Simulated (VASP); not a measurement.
Set up this calculation in VASP 6.6.1, as the native input.

```yaml
Task: single point
Functional: PBEsol
Potentials_or_basis: VASP PAW PBE potentials, release 64 (Fe, Co)
Cutoff: 600 eV
k_mesh: 18 × 18 × 18
Occupations: gaussian, width 0.15 eV
Spin: no spin polarisation
Dipole_correction: no
Further_INCAR_settings: ALGO = Normal; EDIFF = 1e-06; NBANDS = 16
```

The structure of FeCo lies in POSCAR:

```
FeCo
1.0
    2.9077872355      0.0000000000      0.0000000000
    0.0000000000      2.9077872355      0.0000000000
    0.0000000000      0.0000000000      2.9077872355
Fe Co
1 1
Direct
    0.5000000000      0.5000000000      0.5000000000
    0.0000000000      0.0000000000      0.0000000000
```

One way to write it, as run:

INCAR

```
SYSTEM = FeCo
PREC = Accurate
ENCUT = 600
EDIFF = 1E-6
ISMEAR = 0
SIGMA = 0.15
LREAL = .False.
LASPH = .True.
NELM = 120
ALGO = Normal
ISIF = 2
LWAVE = .False.
LCHARG = .False.
GGA = PS
NBANDS = 16
GGA_COMPAT = .False.
```

KPOINTS

```
regular mesh
0
Gamma
  18 18 18
  0 0 0
```

Potentials or basis: VASP PAW PBE potentials, release 64 (Fe, Co).

Command:

```bash
$ cat potpaw_PBE.64/Fe/POTCAR potpaw_PBE.64/Co/POTCAR > POTCAR
$ mpirun -np 1 vasp_std > vasp.out
```

It gave:

The pressure is -35.2 GPa. The band gap on the k mesh is zero (an odd number of electrons rules out a gap without spin polarisation).

Caveat: the cell stands under tension; the PAW data sets were made with another functional, which shifts forces and pressure a little; the run has no spin polarisation.

It took 58 s on 1 thread of Intel Xeon 8259CL, with other jobs on the host, peak memory 0.24 GiB.
